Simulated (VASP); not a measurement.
The system is Mn3ZnNi.

```
Mn Zn Ni
1.0
     3.98925    0.00000    0.00000
     0.00000    3.98925    0.00000
     0.00000    0.00000    3.98925
Mn Zn Ni
3 1 1
Direct
  0.00000 0.50000 0.50000
  0.50000 0.00000 0.50000
  0.50000 0.50000 0.00000
  0.00000 0.00000 0.00000
  0.50000 0.50000 0.50000
```

Base run:

```yaml
Program: VASP 6.6.1
Functional: PBE
Potentials_or_basis: VASP PAW PBE potentials, release 64 (Mn_pv, Zn, Ni)
Cutoff: 600 eV
k_mesh: 5 × 5 × 5
Occupations: fermi-dirac, width 0.1 eV
Spin: no spin polarisation
```

Its results: band gap on the k mesh zero (an odd number of electrons rules out a gap without spin polarisation); pressure 29.0 GPa.

Q: The run is repeated on the same cell with these changes: occupations from fermi-dirac, width 0.1 eV to methfessel-paxton, width 0.01 eV. What comes out?

A: Band gap on the k mesh zero (an odd number of electrons rules out a gap without spin polarisation); pressure 28.3 GPa.

Caveats: the cell stands under pressure; the run has no spin polarisation.

Run times: of two timed runs behind this (PBE single point; inputs of 5 atoms), the shorter took 78 s of wall time and the longer 80 s, on one MPI rank of Intel Xeon 8259CL. Launch command: `mpirun -np 1 vasp_std > vasp.out`. The hosts were shared with other jobs, which can slow a run.
